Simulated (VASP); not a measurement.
Input of a VASP 6.6.1 run:

File INCAR:

```
SYSTEM = RaB
PREC = Accurate
ENCUT = 500
EDIFF = 1E-7
ISMEAR = 0
SIGMA = 0.05
LREAL = .FALSE.
LASPH = .TRUE.
NELM = 120
ALGO = Normal
ISIF = 4
LWAVE = .FALSE.
LCHARG = .FALSE.
GGA = PE
IBRION = 2
NSW = 60
EDIFFG = -0.01
GGA_COMPAT = .FALSE.
NELMIN = 4
```

Contents of KPOINTS:

```
regular mesh
0
G
  6 6 4
  0 0 0
```

File POSCAR:

```
RaB
1.0
    4.5583831790      0.0000000000      0.0000000000
   -2.2791915895      3.9476756332      0.0000000000
    0.0000000000      0.0000000000      4.1900476555
Ra B
1 1
Direct
    0.0000000000      0.0000000000      0.0000000000
    0.6666666667      0.3333333333      0.5000000000
```

Potentials or basis: VASP PAW PBE potentials, release 64 (Ra_sv, B).

Run with:

```sh
$ cat potpaw_PBE.64/Ra_sv/POTCAR potpaw_PBE.64/B/POTCAR > POTCAR
$ mpirun -np 1 vasp_std > vasp.out
```

Task: Estimate the band gap on the k mesh.

Result: Zero (an odd number of electrons rules out a gap without spin polarisation).

Step by step:
```csv
step,energy change (eV),largest force (eV/Å),pressure (GPa),volume (Å³)
1,0.0000,0.0000,-3.14,75.40
2,-0.0006,0.0000,-3.15,75.40
3,-0.0010,0.0000,-3.17,75.40
```

Caveat: the k points lie up to 0.38 Å⁻¹ apart in the final cell, too coarse for converged energies and pressures of a metal; spin-orbit coupling is left out, which moves the levels of the heavy elements; an odd number of electrons without spin polarisation forces a metal; a magnetic or distorted state may lie lower.

Run time: the PBE cell relaxation behind this (2 atoms in its input) needed 61 s on one MPI rank of Intel Xeon 8259CL. The host was shared with other jobs, which can slow a run.
